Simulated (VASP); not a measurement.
# Ti8Si17 (a cell with a defect) in VASP: single point with PBE

Aim: the single point of Ti8Si17 (a cell with a defect) with PBE.

All numbers are computed with VASP 6.6.1; they aren't measurements. Logs are shortened: lines on timing, memory, paths and dates and some standing lists are left out, and cuts for length are marked.

**1. The cell of the first run**

The cell holds a defect, 25 atoms: a = 7.650 Å, b = 7.650 Å, c = 7.650 Å, α = 102.13°, β = 111.97°, γ = 114.56°.

**2. Single point, PBE**

INCAR reads:

```
SYSTEM = Ti8Si17
ALGO = Normal ; EDIFF = 1E-6
ENCUT = 520 ; GGA = PE
ISIF = 2 ; ISMEAR = 0
LASPH = .TRUE. ; LCHARG = .FALSE.
LREAL = Auto ; LWAVE = .FALSE.
NBANDS = 100 ; NELM = 80
PREC = Accurate ; SIGMA = 0.1
```

KPOINTS reads:

```
Automatic mesh
0
Gamma
  4 4 4
  0.5 0.5 0.5
```

POSCAR reads:

```
Ti8Si17
1.0
    4.8077378227      4.1351811257      4.2795976051
   -4.8077378227      4.1351811257     -4.2795976051
   -4.8077378227     -4.1351811257      4.2795976051
Ti Si
8 17
Direct
    0.4999037077      0.3749036373      0.3749999757
    0.4997466408      0.8747465888      0.8749999941
   -0.0000772399      0.1192436600      0.6193524910
   -0.0001087253      0.6305704024      0.1306475366
    0.0033209964      0.2537924405      0.2516566022
   -0.0034928963      0.7482211072      0.7504573433
    0.5021357676      0.0016644034      0.4983433363
    0.4977637487      0.4960497729     -0.0004573156
    0.3419695995      0.9708221409      0.1300696658
    0.3407524903      0.4618999766      0.6199303619
    0.8400201276      0.7150200571      0.3749999757
    0.9997113843      0.3747114885      0.8750000090
    0.6578125956      0.2878875247      0.1288998647
    0.6589875892      0.7789127401      0.6211000738
    0.1597917617      0.0347916912      0.3749999757
    0.2442415087      0.6192414567      0.8749999941
    0.6617322041      0.9114436495      0.2495934436
    0.6537204841      0.4115410481      0.7512375607
    0.1618503379      0.6621388033      0.5004067009
    0.1603034167      0.1524829326     -0.0012376222
    0.3460625988      0.5973110732      0.2577778266
    0.3381010285      0.0876401720      0.7497228979
    0.8395332928      0.3382847815      0.4922222288
    0.8379172899      0.8383781094      0.0002771574
    0.7551772347      0.1301772349      0.8749999050
```

Potentials or basis: VASP PAW PBE potentials, release 64 (Ti_sv, Si).

Started as:

```bash
cat potpaw_PBE.64/Ti_sv/POTCAR potpaw_PBE.64/Si/POTCAR > POTCAR
mpirun -np 1 vasp_std > vasp.out
```

OUTCAR:

```text
SYSTEM = Ti8Si17
   EDIFF = 1E-6
   ENCUT = 520
   GGA = PE
   ISIF = 2
   ISMEAR = 0
   LASPH = .TRUE.
   LREAL = Auto
   NELM = 80
   PREC = Accurate

 ion  position               nearest neighbor table
   1  0.500  0.375  0.375-  18 2.57  20 2.57  23 2.57  21 2.57  13 2.70  14 2.70   9 2.70  10 2.70
                            15 2.81  11 2.81
   2  0.500  0.875  0.875-  25 2.11  16 2.11  19 2.56  17 2.56  24 2.56  22 2.56  10 2.78   9 2.78
                            14 2.78  13 2.78
   3  1.000  0.119  0.619-  12 2.46  17 2.54  22 2.54  20 2.60  23 2.60  15 2.70  11 2.70  10 2.82
                            14 2.82
   4  1.000  0.631  0.131-  12 2.46  19 2.54  24 2.54  18 2.60  21 2.60  15 2.70  11 2.70   9 2.82
                            13 2.82
   5  0.003  0.254  0.252-  25 2.46  10 2.53  15 2.57  13 2.60  23 2.70  19 2.73  24 2.77  20 2.77
                            21 2.81  17 2.82
   6  0.997  0.748  0.750-  16 2.46  14 2.53  11 2.57   9 2.60  20 2.70  24 2.73  19 2.77  23 2.77
                            18 2.81  22 2.82
   7  0.502  0.002  0.498-  25 2.46   9 2.53  15 2.57  14 2.60  21 2.70  17 2.73  22 2.77  18 2.77
                            23 2.81  19 2.82
   8  0.498  0.496  1.000-  16 2.46  13 2.53  11 2.57  10 2.60  18 2.70  22 2.73  17 2.77  21 2.77
                            20 2.81  24 2.82
   9  0.342  0.971  0.130-  20 2.45   7 2.53  17 2.54  16 2.58   6 2.60  13 2.62   1 2.70   2 2.78
[... 19 lines left out ...]
  19  0.162  0.662  0.500-  11 2.52   4 2.54  10 2.54   2 2.56  23 2.64   5 2.73   6 2.77  21 2.80
                            22 2.81  16 2.82   7 2.82
  20  0.160  0.152  0.999-   9 2.45   1 2.57   3 2.60  12 2.62  24 2.64   6 2.70   5 2.77  25 2.80
                            22 2.80   8 2.81  21 2.93
  21  0.346  0.597  0.258-  14 2.45   1 2.57   4 2.60  12 2.62  17 2.64   7 2.70   8 2.77  16 2.80
                            19 2.80   5 2.81  20 2.93
  22  0.338  0.088  0.750-  15 2.52   3 2.54  13 2.54   2 2.56  18 2.64   8 2.73   7 2.77  20 2.80
                            19 2.81  25 2.81   6 2.82
  23  0.840  0.338  0.492-  13 2.45   1 2.57   3 2.60  12 2.62  19 2.64   5 2.70   6 2.77  16 2.80
                            17 2.80   7 2.81  18 2.93
  24  0.838  0.838  0.000-  15 2.52   4 2.54  14 2.54   2 2.56  20 2.64   6 2.73   5 2.77  18 2.80
                            17 2.81  25 2.81   8 2.82
  25  0.755  0.130  0.875-  12 2.02   2 2.11   7 2.46   5 2.46  14 2.57  13 2.57  20 2.80  18 2.80
                            22 2.81  24 2.81

  LATTYP: Found a body centered orthorhombic cell.
 ALAT       =     8.2703622514
 B/A-ratio  =     1.0349238582
 C/A-ratio  =     1.1626426211

  Lattice vectors:

 A1 = (   4.8077378227,  -4.1351811257,   4.2795976051)
 A2 = (   4.8077378227,   4.1351811257,  -4.2795976051)
 A3 = (  -4.8077378227,   4.1351811257,   4.2795976051)

Analysis of symmetry for initial positions (statically):
=====================================================================
 Subroutine PRICEL returns:
 Original cell was already a primitive cell.

[... 182 lines left out ...]
   EFERMI_NEDOS =   21; number of points for ismear=-14 and -15
   IALGO  =     38    algorithm
   IMIX   =      4    mixing-type and parameters
     AMIX     =   0.40;   BMIX     =  1.00
     AMIX_MAG =   1.60;   BMIX_MAG =  1.00
  volume/ion in A,a.u.               =      13.61        91.87
  Fermi-wavevector in a.u.,A,eV,Ry     =   1.283483  2.425431 22.413257  1.647328
  Thomas-Fermi vector in A             =   2.415733
   LORBIT       =      0    0 simple, 1 ext, 2 COOP (PROOUT), +10 PAW based schemes
   GGA     = PE    functional components
   LHFCALC =     F    Hartree Fock is set to
   AEXX    =    0.0000 exact exchange contribution
   IVDW    =     0    specifies the selected vdW correction
   LEPSILON=     F    determine dielectric tensor
   LRPA    =     F    only Hartree local field effects (RPA)
 non-spin polarized calculation
 Gauss-broadening in eV      SIGMA  =   0.10
  energy-cutoff  :      520.00
  volume of cell :      340.33
 maximum number of plane-waves:      9204
 NGX is ok and might be reduce to    60

 number of electron     164.0000002 magnetization

 Free energy of the ion-electron system (eV)
  ---------------------------------------------------
  ext. energy  EPLUGINS =         0.00000000
  ---------------------------------------------------
  free energy    TOTEN  =      -162.59259815 eV

  energy without entropy =     -162.56185238  energy(sigma->0) =     -162.57722527

 E-fermi :  10.8936     XC(G=0): -11.8185

 val. band max:       10.8794922716   @ k =   0.1250   0.3750   0.1250
 cond. band min:      10.9106360156   @ k =   0.1250  -0.1250   0.3750
 fundamental gap:      0.0311437441
 Fermi energy:        10.8935773376

 k-point     1 :       0.1250    0.1250    0.1250
  band No.  band energies     occupation
      1     -45.6674      2.00000
      2     -45.6658      2.00000
      3     -45.6655      2.00000
      4     -45.6652      2.00000
      5     -45.6204      2.00000
      6     -45.6195      2.00000
[... 2123 lines left out ...]
     93      12.7057      0.00000
     94      12.7210      0.00000
 [bands above 94 left out]

------------------------ aborting loop because EDIFF is reached ----------------------------------------

  FORCE on cell =-STRESS in cart. coord.  units (eV):
  Direction    XX          YY          ZZ          XY          YZ          ZX
  --------------------------------------------------------------------------------------
  -------------------------------------------------------------------------------------
  Total        8.4456693     43.6892951      7.7913515      0.0000000      0.0000000     -0.0071782
  in kB       39.7600034    205.6777814     36.6796464      0.0000000      0.0000000     -0.0337931
  external PRESSURE =      94.0391437 kB  Pullay stress =       0.0000000 kB

 VOLUME and BASIS-vectors are now :
 -----------------------------------------------------------------------------
  energy-cutoff  :      520.00
  volume of cell :      340.33
      direct lattice vectors                 reciprocal lattice vectors
     4.807737823  4.135181126  4.279597605     0.000000000  0.120913688  0.116833414
    -4.807737823  4.135181126 -4.279597605    -0.103999015  0.120913688  0.000000000
    -4.807737823 -4.135181126  4.279597605    -0.103999015  0.000000000  0.116833414

 POSITION                                       TOTAL-FORCE (eV/Angst)
 -----------------------------------------------------------------------------------
     -1.20193      2.06679      2.13980         0.000000     -0.000487     -0.000000
     -6.00967      2.06549      2.13980         0.000000     -0.003569     -0.000000
      1.25639      2.06682      6.41953        -0.002472      0.002678      0.000345
      1.14748      6.20200      2.13966         0.002472      0.002678     -0.000345
     -2.41410      0.02256      0.00507         0.005114      0.015267      0.008344
     -2.41431      4.11149      4.27422         0.003432     -0.015799     -0.008900
[... 17 lines left out ...]
     -0.00355      6.93064     -0.00079        -0.000723     -0.001355     -0.004044
     -1.20193      0.04282      6.41940        -0.000000      0.050734      0.000000
 -----------------------------------------------------------------------------------
    total drift:                               -0.002056      0.001881      0.000243

  FREE ENERGIE OF THE ION-ELECTRON SYSTEM (eV)
  ---------------------------------------------------
  free  energy   TOTEN  =      -162.5925981520 eV

  energy  without entropy=     -162.5618523795  energy(sigma->0) =     -162.57722527
```

OSZICAR:

```text
N       E                     dE             d eps       ncg     rms          rms(c)
DAV:   1     0.195979311781E+04    0.19598E+04   -0.73566E+04  4400   0.175E+03
DAV:   2     0.128080356321E+03   -0.18317E+04   -0.17789E+04  4400   0.540E+02
DAV:   3    -0.143980039935E+03   -0.27206E+03   -0.26377E+03  6252   0.179E+02
DAV:   4    -0.174891589676E+03   -0.30912E+02   -0.30567E+02  6480   0.533E+01
DAV:   5    -0.177241280793E+03   -0.23497E+01   -0.23417E+01  6448   0.130E+01    0.400E+01
DAV:   6    -0.166160057974E+03    0.11081E+02   -0.16752E+02  6420   0.490E+01    0.173E+01
DAV:   7    -0.163618722792E+03    0.25413E+01   -0.63050E+01  6080   0.286E+01    0.127E+01
DAV:   8    -0.163087892526E+03    0.53083E+00   -0.12089E+01  6032   0.136E+01    0.818E+00
DAV:   9    -0.162639236519E+03    0.44866E+00   -0.25187E+00  6440   0.651E+00    0.245E+00
DAV:  10    -0.162603839430E+03    0.35397E-01   -0.63383E-01  6312   0.365E+00    0.163E+00
DAV:  11    -0.162591367420E+03    0.12472E-01   -0.16816E-01  6672   0.189E+00    0.103E+00
DAV:  12    -0.162592267688E+03   -0.90027E-03   -0.23569E-02  5744   0.917E-01    0.422E-01
DAV:  13    -0.162593550272E+03   -0.12826E-02   -0.13631E-02  6136   0.721E-01    0.251E-01
DAV:  14    -0.162592546269E+03    0.10040E-02   -0.60758E-03  5952   0.581E-01    0.551E-02
DAV:  15    -0.162592600795E+03   -0.54526E-04   -0.56670E-04  5824   0.113E-01    0.235E-02
DAV:  16    -0.162592598495E+03    0.23006E-05   -0.37671E-05  6632   0.296E-02    0.123E-02
DAV:  17    -0.162592598152E+03    0.34273E-06   -0.71733E-06  5224   0.140E-02
   1 F= -.16259260E+03 E0= -.16257723E+03  d E =-.307458E-01
```

stdout:

```text
POSCAR found type information on POSCAR TiSi
 POSCAR found :  2 types and      25 ions
 scaLAPACK will be used
 LDA part: xc-table for (Slater+PW92), standard interpolation
 POSCAR, INCAR and KPOINTS ok, starting setup
 FFT: planning ... GRIDC
 FFT: planning ... GRID_SOFT
 FFT: planning ... GRID
 WAVECAR not read
 entering main loop
```

It took 16 min on 1 thread of AMD EPYC 9R45 (Zen 5), shared host; peak memory 0.73 GiB.

Results:

```yaml
Free_energy: -162.5926 eV
Pressure: 9.4 GPa
Largest_force: 0.051 eV/Å
Band_gap_on_the_k_mesh: zero (bands 82 and 83 overlap by 0.34 eV)
```

Forces in eV/Å, atoms in the order of the input:
```
Ti   0.000  0.000  0.000
Ti   0.000 -0.004  0.000
Ti  -0.002  0.003  0.000
Ti   0.002  0.003  0.000
Ti   0.005  0.015  0.008
Ti   0.003 -0.016 -0.009
Ti  -0.005  0.015 -0.008
Ti  -0.003 -0.016  0.009
Si   0.000 -0.001  0.001
Si   0.000 -0.001 -0.001
Si   0.000 -0.003  0.000
Si   0.000 -0.007  0.000
Si   0.000  0.001 -0.001
Si   0.000  0.001  0.001
Si   0.000  0.002  0.000
Si   0.000 -0.041  0.000
Si   0.000  0.001 -0.004
Si  -0.003 -0.001 -0.003
Si   0.000  0.001  0.004
Si   0.003 -0.001  0.003
Si  -0.003  0.001  0.002
Si   0.001 -0.001  0.004
Si   0.003  0.001 -0.002
Si  -0.001 -0.001 -0.004
Si   0.000  0.051  0.000
```

Stress tensor (GPa, compression positive):
```
 3.98  0.00  0.00
 0.00 20.57  0.00
 0.00  0.00  3.67
```

Levels at points of the mesh, in eV from the Fermi level:
| k point | band 80 | band 81 | band 82 | band 83 | band 84 | band 85 |
| --- | --- | --- | --- | --- | --- | --- |
| (0.12, 0.12, 0.12) | -0.93 | -0.36 | -0.14 | 0.18 | 0.39 | 0.47 |

The gap in the log of VASP goes by the Fermi energy; the results here count the filled bands.